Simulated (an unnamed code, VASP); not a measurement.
**FeCu in VASP and in the unnamed code**

INCAR

```
SYSTEM = FeCu
ALGO = Normal
EDIFF = 1E-6
ENCUT = 820
GGA = PE
GGA_COMPAT = .FALSE.
ISIF = 2
ISMEAR = -1
ISPIN = 2
LASPH = .TRUE.
LCHARG = .TRUE.
LELF = .TRUE.
LMAXMIX = 4
LORBIT = 11
LREAL = .FALSE.
LVHAR = .TRUE.
LWAVE = .FALSE.
MAGMOM = 3 0
NBANDS = 28
NELM = 200
PREC = Accurate
SIGMA = 0.05
```

Contents of KPOINTS:

```
k-points
0
G
  9 9 5
  0 0 0
```

POSCAR

```
FeCu
1.0
    1.4382720000     -1.9879340000      0.0000000000
    1.4382720000      1.9879340000      0.0000000000
    0.0000000000      0.0000000000      4.1381350000
Fe Cu
1 1
Direct
    0.0000000000      0.0000000000      0.0000000000
    0.5000000000      0.5000000000      0.5000000000
```

Input for the unnamed code:

```yaml
crystal:
  lattice:
    - [1.438272, -1.987934, 0.0]
    - [1.438272, 1.987934, 0.0]
    - [0.0, 0.0, 4.138135]
  atoms:
    - { symbol: Fe, position: [0.0, 0.0, 0.0], spin: 3.0 }
    - { symbol: Cu, position: [0.5, 0.5, 0.5] }
magnetization:
  spin_polarized: true
kpoints:
  mp_grid: { grid: [9, 9, 5] }
scf:
  occupations: { method: fermi_dirac, width: 0.05 }
  lower_state_search: "off"
hamiltonian:
  xc: pbe
  pseudopotentials: { kind: paw }
output:
  forces: true
  stress: true
  eigenvalues: true
```

Alike in both runs: task single point; functional PBE; k mesh 9 × 9 × 5; occupations fermi-dirac, width 0.05 eV; collinear spin.

|  | VASP | unnamed code |
| --- | --- | --- |
| version | VASP 6.6.1 | unnamed code |
| potentials or method | VASP PAW PBE potentials, release 64 (Fe_sv, Cu_sv_GW) | PAW with the unnamed code's default frozen-core files, scalar-relativistic |
| plane-wave cutoff (eV) | 820 | 420 |
| valence electrons in the cell | 35 | 35 |

The unnamed code gave:

```
pressure (GPa)                                                : 0.3
traceless stress, the component that is largest in VASP (GPa) : 1.05
net moment per atom (μB)                                      : 1.24
size of the moment on the site where the two differ most (μB) : 2.44
```

Task: What did VASP give for the same quantities?

Result: Pressure (GPa): -0.8; traceless stress, the component that is largest in VASP (GPa): 1.01; net moment per atom (μB): 1.24; size of the moment on the site where the two differ most (μB): 2.38.

Site moments also hang on the region over which each program counts them. The functional is the same, so the differences come from potentials, cutoffs and numerics.

Cost of the runs:

|  | VASP | unnamed code |
| --- | --- | --- |
| wall time | not given | 3.2 s |
| run on | 1 core | 3 threads |
| processor | Intel Xeon Platinum 8375C (Ice Lake) | Arm Neoverse V2 |
| launch command | `mpirun -np 1 vasp_std > vasp.out` | `dft run input.yaml --threads 3 --pin off --max-ram 6144MiB --backend cpu --events-out ev --progress --plain --runs-dir out` |

Each run was timed once on a host shared with other jobs, which can slow it. A time includes anything else that the run computed. The unnamed code was a development build. These times show the scale of the cost.
